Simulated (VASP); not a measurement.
BeTe: single point with PBE

The system is BeTe.

```
CELL_PARAMETERS angstrom
0.07543 2.90405 2.90405
2.90405 0.07543 2.90405
2.90405 2.90405 0.07543
ATOMIC_POSITIONS crystal
Be 0.00100 0.00100 0.00100
Te 0.24900 0.24900 0.24900
```

This cell differs from its parent crystal: strain along [111] +4.0%.

| Quantity | Value |
| --- | --- |
| Program | VASP 6.6.1 |
| Task | single point |
| Functional | PBE |
| Potentials or basis | VASP PAW PBE potentials, release 64 (Be, Te) |
| Cutoff | 520 eV |
| k mesh | 4 × 4 × 4 |
| Occupations | gaussian, width 0.01 eV |
| Spin | no spin polarisation |

The pressure is -1.3 GPa and the largest force is 0.005 eV/Å. The band gap on the k mesh is 1.97 eV (least direct gap 2.99 eV).

Forces in eV/Å, atoms in the order of the input:
```
Be   0.003  0.003  0.003
Te  -0.003 -0.003 -0.003
```

Stress tensor (GPa, compression positive):
```
-1.31 -1.23 -1.23
-1.23 -1.31 -1.23
-1.23 -1.23 -1.31
```

Levels at points of the mesh, in eV from the valence-band top:
```tsv
k point	band 1	band 2	band 3	band 4	band 5	band 6	band 7	band 8
(0.00, 0.00, 0.00)	-12.05	-0.26	0.00	0.00	2.99	3.67	3.68	3.68
(0.50, 0.00, 0.00)	-10.78	-5.30	-1.23	-1.15	2.74	4.37	4.59	7.68
(0.50, 0.50, 0.00)	-10.38	-4.94	-2.67	-2.41	1.97	2.68	9.20	9.25
(0.50, 0.50, 0.50)	-10.95	-5.32	-0.95	-0.95	3.14	4.64	4.64	7.89
```

It took 11 s on 1 thread of Intel Xeon 8259CL (shared host), peak memory 0.17 GiB.

Caveat: the k points lie up to 0.48 Å⁻¹ apart; the cell differs from its parent crystal (strain along [111] +4.0%); spin-orbit coupling is left out, which moves the levels of the heavy elements. A k mesh can miss the band edges.
